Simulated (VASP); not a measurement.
# CoSi2 (P3m1) in VASP: a series of runs

Runs on CoSi2. Level: PBEsol. Tasks: single point.

Program: VASP 6.6.1. These are calculated values, not measurements. Logs are shortened: lines on timing, memory, paths and dates and some standing lists are left out, and cuts for length are marked.

### Step 1. The cell of the first run

It takes space group P3m1 (No. 156, trigonal). Conventional cell: a = 3.757 Å, b = 3.757 Å, c = 8.902 Å, α = 90.00°, β = 90.00°, γ = 120.00°. Within 2.7 Å of Co (site symmetry 3m) lie 8 Si at 2.00 to 2.30 Å. Within 3.0 Å of Co (site symmetry 3m) lie 8 Si at 2.30 Å. Within 3.0 Å of Co (site symmetry 3m) lie 8 Si at 2.30 Å. Within 3.0 Å of Si (site symmetry 3m) lie 4 Co at 2.30 Å and 6 Si at 2.66 Å. Si (site symmetry 3m) has 4 Co at 2.00 to 2.30 Å and 6 Si at 2.66 Å within 2.7 Å. Within 3.0 Å of Si (site symmetry 3m) lie 4 Co at 2.30 Å and 6 Si at 2.50 to 2.66 Å. Si (site symmetry 3m) has 4 Co at 2.22 to 2.30 Å and 6 Si at 2.50 to 2.66 Å within 2.9 Å. Within 3.0 Å of Si (site symmetry 3m) lie 4 Co at 2.30 Å and 6 Si at 2.66 Å.

### Step 2. Single point, PBEsol (the distance across one plane changed)

INCAR

```
SYSTEM = CoSi2
  ALGO = Normal
  EDIFF = 1E-6
  ENCUT = 520
  GGA = PS
  ISIF = 2
  ISMEAR = 0
  LASPH = .True.
  LCHARG = .False.
  LREAL = .False.
  LWAVE = .False.
  NBANDS = 36
  NELM = 80
  PREC = Accurate
  SIGMA = 0.15
```

KPOINTS

```
k-points
0
Gamma
  14 14 5
  0 0 0
```

POSCAR

```
CoSi2
1.0
    2.6562539695     -2.6562539695      0.0000000000
    2.6562539695      0.0000000000     -2.6562539695
    5.1393028581      5.1393028581      5.1393028581
Co Si
3 6
Direct
    1.0000000000      0.0000000000      0.9906483669
    0.3333333333      0.3333333333      0.6460810143
    0.6666666667      0.6666666667      0.3015136618
    0.6666666667      0.6666666667      0.5599391762
    1.0000000000      0.0000000000      0.2153718237
    0.3333333333      0.3333333333      0.9045065287
    0.6666666667      0.6666666667      0.0430881474
    1.0000000000      1.0000000000      0.7322228525
    0.3333333333      0.3333333333      0.3876555000
```

Potentials or basis: VASP PAW PBE potentials, release 64 (Co, Si).

On the command line:

```console
$ cat potpaw_PBE.64/Co/POTCAR potpaw_PBE.64/Si/POTCAR > POTCAR
$ mpirun -np 1 vasp_std > vasp.out
```

OUTCAR:

```text
SYSTEM = CoSi2
   EDIFF = 1E-6
   ENCUT = 520
   GGA = PS
   ISIF = 2
   ISMEAR = 0
   LASPH = .True.
   LREAL = .False.
   NELM = 80
   PREC = Accurate

 ion  position               nearest neighbor table
   1  0.000  0.000  0.991-   5 2.00   7 2.22   7 2.22   7 2.22   6 2.30   8 2.30   6 2.30   6 2.30

   2  0.333  0.333  0.646-   9 2.30   4 2.30   4 2.30   8 2.30   6 2.30   8 2.30   8 2.30   4 2.30

   3  0.667  0.667  0.302-   5 2.30   9 2.30   9 2.30   5 2.30   5 2.30   4 2.30   7 2.30   9 2.30

   4  0.667  0.667  0.560-   2 2.30   2 2.30   3 2.30   2 2.30   9 2.66   9 2.66   8 2.66   9 2.66
                             8 2.66   8 2.66
   5  0.000  0.000  0.215-   1 2.00   3 2.30   3 2.30   3 2.30   9 2.66   7 2.66   9 2.66   9 2.66
                             7 2.66   7 2.66
   6  0.333  0.333  0.905-   1 2.30   2 2.30   1 2.30   1 2.30   7 2.50   7 2.50   7 2.50   8 2.66
                             8 2.66   8 2.66
   7  0.667  0.667  0.043-   1 2.22   1 2.22   1 2.22   3 2.30   6 2.50   6 2.50   6 2.50   5 2.66
                             5 2.66   5 2.66
   8  0.000  0.000  0.732-   2 2.30   1 2.30   2 2.30   2 2.30   6 2.66   6 2.66   6 2.66   4 2.66
                             4 2.66   4 2.66
   9  0.333  0.333  0.388-   2 2.30   3 2.30   3 2.30   3 2.30   4 2.66   4 2.66   5 2.66   4 2.66
                             5 2.66   5 2.66

  LATTYP: Found a hexagonal cell.
 ALAT       =     3.7565103888
 C/A-ratio  =     2.3696283903

  Lattice vectors:

 A1 = (  -2.6562539695,   0.0000000000,   2.6562539695)
 A2 = (   2.6562539695,  -2.6562539695,   0.0000000000)
 A3 = (   5.1393028581,   5.1393028581,   5.1393028581)

Analysis of symmetry for initial positions (statically):
=====================================================================
 Subroutine PRICEL returns:
 Original cell was already a primitive cell.

 Routine SETGRP: Setting up the symmetry group for a
 hexagonal supercell.

 Subroutine GETGRP returns: Found  6 space group operations
 (whereof  6 operations were pure point group operations)
 out of a pool of 24 trial point group operations.

The static configuration has the point symmetry C_3v.

Analysis of symmetry for dynamics (positions and initial velocities):
=====================================================================
 Subroutine PRICEL returns:
 Original cell was already a primitive cell.

 Routine SETGRP: Setting up the symmetry group for a
 hexagonal supercell.

 Subroutine GETGRP returns: Found  6 space group operations
[... 111 lines left out ...]
   ISPIN  =      1    spin polarized calculation?
   LNONCOLLINEAR =      F non collinear calculations
   LSORBIT =      F    spin-orbit coupling
   LASPH  =      T    aspherical Exc in radial PAW
   ENCUT  =  520.0 eV  38.22 Ry    6.18 a.u.   6.98  6.98 16.55*2*pi/ulx,y,z
   NELM   =     80;   NELMIN=  2; NELMDL= -5     # of ELM steps
   EDIFF  = 0.1E-05   stopping-criterion for ELM
   LREAL  =      F    real-space projection
[... 7 lines left out ...]
   TEBEG  =    0.0;   TEEND  =   0.0 temperature during run
   PSTRESS=    0.0 pullay stress
   NELECT =      51.0000    total number of electrons
   NUPDOWN=      -1.0000    fix difference up-down
   EMIN   =  10.00;   EMAX   =-10.00  energy-range for DOS
   EFERMI =   0.00;   METHOD = LEGACY
   ISMEAR =     0;   SIGMA  =   0.15  broadening in eV -4-tet -1-fermi 0-gaus
   EFERMI_NEDOS =   21; number of points for ismear=-14 and -15
   IALGO  =     38    algorithm
   IMIX   =      4    mixing-type and parameters
     AMIX     =   0.40;   BMIX     =  1.00
     AMIX_MAG =   1.60;   BMIX_MAG =  1.00
  volume/ion in A,a.u.               =      12.09        81.57
  Fermi-wavevector in a.u.,A,eV,Ry     =   1.271774  2.403305 22.006193  1.617410
  Thomas-Fermi vector in A             =   2.404689
   LORBIT       =      0    0 simple, 1 ext, 2 COOP (PROOUT), +10 PAW based schemes
   GGA     = PS    functional components
   LHFCALC =     F    Hartree Fock is set to
   AEXX    =    0.0000 exact exchange contribution
   IVDW    =     0    specifies the selected vdW correction
   LEPSILON=     F    determine dielectric tensor
   LRPA    =     F    only Hartree local field effects (RPA)
 non-spin polarized calculation
 Gauss-broadening in eV      SIGMA  =   0.15
  energy-cutoff  :      520.00
  volume of cell :      108.78
 maximum number of plane-waves:      2951
   NGX = 13   NGY = 13   NGZ = 33

 number of electron      51.0000000 magnetization

 Free energy of the ion-electron system (eV)
  ---------------------------------------------------
  ext. energy  EPLUGINS =         0.00000000
  ---------------------------------------------------
  free energy    TOTEN  =       -62.24356587 eV

  energy without entropy =      -62.20878720  energy(sigma->0) =      -62.22617654

 E-fermi :  10.8227     XC(G=0): -12.1193

 val. band max:       10.8115298699   @ k =   0.2143   0.2143   0.2000
 cond. band min:      10.8254392447   @ k =   0.3571   0.3571   0.2000
 fundamental gap:      0.0139093749
 Fermi energy:        10.8226560410

 k-point     1 :       0.0000    0.0000    0.0000
  band No.  band energies     occupation
      1      -2.8708      2.00000
      2      -1.1055      2.00000
      3      -0.8120      2.00000
      4       3.5129      2.00000
      5       3.7451      2.00000
      6       6.1203      2.00000
[... 925 lines left out ...]
     35      17.4583      0.00000
     36      17.5834      0.00000

 [... further k-points ...]
[... 5 lines left out ...]
  --------------------------------------------------------------------------------------
  -------------------------------------------------------------------------------------
  Total        5.9666460      5.9666460      5.9666460      2.6649256      2.6649256      2.6649256
  in kB       87.8771974     87.8771974     87.8771974     39.2492187     39.2492187     39.2492187
  external PRESSURE =      87.8771974 kB  Pullay stress =       0.0000000 kB

 VOLUME and BASIS-vectors are now :
 -----------------------------------------------------------------------------
  energy-cutoff  :      520.00
  volume of cell :      108.78
      direct lattice vectors                 reciprocal lattice vectors
     2.656253969 -2.656253969  0.000000000     0.125490009 -0.250980017  0.125490009
     2.656253969  0.000000000 -2.656253969     0.125490009  0.125490009 -0.250980017
     5.139302858  5.139302858  5.139302858     0.064859640  0.064859640  0.064859640

 POSITION                                       TOTAL-FORCE (eV/Angst)
 -----------------------------------------------------------------------------------
      5.09124      5.09124      5.09124        -2.442595     -2.442595     -2.442595
      5.09124      2.43499      2.43499         0.087136      0.087136      0.087136
      5.09124     -0.22127     -0.22127         0.280325      0.280325      0.280325
      6.41937      1.10686      1.10686        -0.028174     -0.028174     -0.028174
      1.10686      1.10686      1.10686         2.064187      2.064187      2.064187
      6.41937      3.76311      3.76311        -0.486874     -0.486874     -0.486874
      3.76311     -1.54939     -1.54939         0.853285      0.853285      0.853285
      3.76311      3.76311      3.76311        -0.319680     -0.319680     -0.319680
      3.76311      1.10686      1.10686        -0.007610     -0.007610     -0.007610
 -----------------------------------------------------------------------------------
    total drift:                                0.000440      0.000439      0.000439

  FREE ENERGIE OF THE ION-ELECTRON SYSTEM (eV)
  ---------------------------------------------------
  free  energy   TOTEN  =       -62.2435658745 eV

  energy  without entropy=      -62.2087871991  energy(sigma->0) =      -62.22617654
```

OSZICAR:

```text
N       E                     dE             d eps       ncg     rms          rms(c)
DAV:   1     0.329067080602E+03    0.32907E+03   -0.20574E+04  7488   0.144E+03
DAV:   2    -0.375158525157E+02   -0.36658E+03   -0.34878E+03  7504   0.334E+02
DAV:   3    -0.659217633057E+02   -0.28406E+02   -0.27037E+02  8912   0.108E+02
[... 11 lines left out ...]
DAV:  15    -0.622437545158E+02    0.59366E-04   -0.43746E-04  9392   0.159E-01    0.184E-01
DAV:  16    -0.622436996819E+02    0.54834E-04   -0.33669E-05 11696   0.564E-02    0.161E-01
DAV:  17    -0.622435645277E+02    0.13515E-03   -0.26390E-04 11780   0.267E-01    0.490E-02
DAV:  18    -0.622435656131E+02   -0.10854E-05   -0.10890E-04  9992   0.104E-01    0.257E-02
DAV:  19    -0.622435658745E+02   -0.26135E-06   -0.43735E-06  7640   0.177E-02
   1 F= -.62243566E+02 E0= -.62226177E+02  d E =-.347787E-01
```

It took 14 min on 1 thread of AMD EPYC 7R13, shared host; peak memory 0.44 GiB.

What came out:

- Free energy: -62.2436 eV
- Pressure: 8.8 GPa
- Largest force: 4.231 eV/Å
- Band gap on the k mesh: zero (an odd number of electrons rules out a gap without spin polarisation)

Forces on the atoms (eV/Å):
```
Co  -2.443 -2.443 -2.443
Co   0.087  0.087  0.087
Co   0.280  0.280  0.280
Si  -0.028 -0.028 -0.028
Si   2.064  2.064  2.064
Si  -0.487 -0.487 -0.487
Si   0.853  0.853  0.853
Si  -0.320 -0.320 -0.320
Si  -0.008 -0.008 -0.008
```

Levels at points of the mesh, in eV from the Fermi level:
```csv
k point,band 23,band 24,band 25,band 26,band 27,band 28,band 29,band 30
"(0.00, 0.00, 0.00)",0.54,0.54,1.27,2.20,2.77,3.09,3.09,3.26
"(0.50, 0.00, 0.00)",-1.49,-1.03,-0.72,-0.65,-0.37,1.62,1.97,2.41
```

Caveat: the cell differs from its parent crystal (the distance across one plane changed); the cell stands under pressure; the PAW data sets were made with another functional, which shifts forces and pressure a little; the run has no spin polarisation.

### Step 3. Single point, PBEsol (the distance across one plane changed)

INCAR

```
SYSTEM = CoSi2
PREC = Accurate
ENCUT = 520
EDIFF = 1E-6
ISMEAR = 0
SIGMA = 0.15
LREAL = .FALSE.
LASPH = .TRUE.
NELM = 80
ALGO = Normal
ISIF = 2
LWAVE = .FALSE.
LCHARG = .FALSE.
GGA = PS
NBANDS = 36
```

KPOINTS

```
Automatic mesh
0
G
  14 14 5
  0 0 0
```

POSCAR

```
CoSi2
1.0
    2.6562539695     -2.6562539695      0.0000000000
    2.6562539695      0.0000000000     -2.6562539695
    5.6011830735      5.6011830735      5.6011830735
Co Si
3 6
Direct
    1.0000000000      0.0000000000      0.9089583248
    0.3333333333      0.3333333333      0.5928044058
    0.6666666667      0.6666666667      0.2766504868
    0.6666666667      0.6666666667      0.5137659260
    1.0000000000      0.0000000000      0.1976120071
    0.3333333333      0.3333333333      0.8299198450
    0.6666666667      0.6666666667      0.0395350476
    1.0000000000      1.0000000000      0.6718428855
    0.3333333333      0.3333333333      0.3556889666
```

Potentials or basis: VASP PAW PBE potentials, release 64 (Co, Si).

On the command line:

```console
$ cat potpaw_PBE.64/Co/POTCAR potpaw_PBE.64/Si/POTCAR > POTCAR
$ mpirun -np 1 vasp_std > vasp.out
```

It took 11 min on 1 thread of AMD EPYC 7R13, shared host; peak memory 0.46 GiB.

Results (log left out):

```yaml
Free_energy: -62.1119 eV
Pressure: -5.7 GPa
Largest_force: 1.823 eV/Å
Band_gap_on_the_k_mesh: zero (an odd number of electrons rules out a gap without spin polarisation)
```

Forces on the atoms (eV/Å):
```
Co   1.052  1.052  1.052
Co  -0.035 -0.035 -0.035
Co  -0.438 -0.438 -0.438
Si  -0.033 -0.033 -0.033
Si  -0.429 -0.429 -0.429
Si   0.212  0.212  0.212
Si  -0.716 -0.716 -0.716
Si   0.217  0.217  0.217
Si   0.170  0.170  0.170
```

Stress tensor (GPa, compression positive):
```
-5.74 -1.53 -1.53
-1.53 -5.74 -1.53
-1.53 -1.53 -5.74
```

Levels at points of the mesh, in eV from the Fermi level:
```csv
k point,band 23,band 24,band 25,band 26,band 27,band 28,band 29,band 30
"(0.00, 0.00, 0.00)",0.41,0.76,0.76,2.43,2.56,2.92,3.29,3.29
"(0.50, 0.00, 0.00)",-1.26,-0.98,-0.93,-0.66,-0.23,1.11,1.92,2.21
```

Caveat: the cell differs from its parent crystal (the distance across one plane changed); the cell stands under tension; the PAW data sets were made with another functional, which shifts forces and pressure a little; the run has no spin polarisation.
